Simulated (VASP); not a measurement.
**Ta2Ti: relaxation of cell and atoms with PBE**

Ta2Ti:

```
CELL_PARAMETERS angstrom
0.00000 3.64260 3.64260
3.64260 0.00000 3.64260
3.64260 3.64260 0.00000
ATOMIC_POSITIONS crystal
Ti 0.50000 0.50000 0.50000
Ti 0.75000 0.75000 0.75000
Ta 0.12500 0.12500 0.12500
Ta 0.62500 0.12500 0.12500
Ta 0.12500 0.62500 0.12500
Ta 0.12500 0.12500 0.62500
```

The cell was generated, and may not be a known phase.

| Property | Result |
| --- | --- |
| Program | VASP 6.6.1 |
| Task | relaxation of cell and atoms |
| Functional | PBE |
| Potentials or basis | VASP PAW PBE potentials, release 64 (Ti_sv, Ta_pv) |
| Cutoff | 500 eV |
| k mesh | 4 × 4 × 4 |
| Occupations | gaussian, width 0.1 eV |
| Spin | no spin polarisation |
| Dipole correction | no |
| Further INCAR settings | ALGO = Normal; EDIFF = 1e-07; IBRION = 2; EDIFFG = -0.04; NSW = 90; ISIF = 3 |

```json
{
  "Relaxed volume": "19.11 Å³/atom",
  "Relaxed cell": "a = 5.453 Å, b = 5.453 Å, c = 5.453 Å, α = 60.00°, β = 60.00°, γ = 60.00°",
  "Space group after relaxing (to 0.1 Å)": "Fd-3m (No. 227)",
  "Energy gained by relaxing": "289.0 meV/atom",
  "Ionic steps": "5",
  "Pressure after relaxing": "0.1 GPa",
  "Band gap on the k mesh": "zero (bands 34 and 35 overlap by 0.55 eV)"
}
```

Step by step:
```
step  energy change (eV)  largest force (eV/Å)  pressure (GPa)  volume (Å³)
   1              0.0000                0.0000           35.72        96.66
   2              2.4185                0.0000          -25.08       156.13
   3             -1.7210                0.0000           -2.23       116.53
   4             -1.7333                0.0000           -0.43       115.06
   5             -1.7338                0.0000            0.06       114.67
```

Final structure:
```
Ti Ta
1.0
     0.00000    3.85601    3.85601
     3.85601    0.00000    3.85601
     3.85601    3.85601    0.00000
Ti Ta
2 4
Cartesian
  3.8560 3.8560 3.8560
  5.7840 5.7840 5.7840
  0.9640 0.9640 0.9640
  0.9640 2.8920 2.8920
  2.8920 0.9640 2.8920
  2.8920 2.8920 0.9640
```

Levels at points of the mesh, in eV from the Fermi level:
```
           k point  band 32  band 33  band 34  band 35  band 36  band 37
(0.00, 0.00, 0.00)     0.05     0.40     0.40     0.40     1.45     1.45
(0.50, 0.00, 0.00)    -0.35    -0.31    -0.14    -0.14     0.00     1.30
(0.50, 0.50, 0.00)    -0.39    -0.13    -0.13    -0.13    -0.13     1.04
```

Run time: 4.8 min on 1 thread of Intel Xeon 8481C (shared host), peak memory 0.26 GiB.

Caveat: the k points lie up to 0.35 Å⁻¹ apart in the final cell, too coarse for converged energies and pressures of a metal; the volume moved by over 15 % at a fixed basis, so the end points are rough; spin-orbit coupling is left out, which moves the levels of the heavy elements.
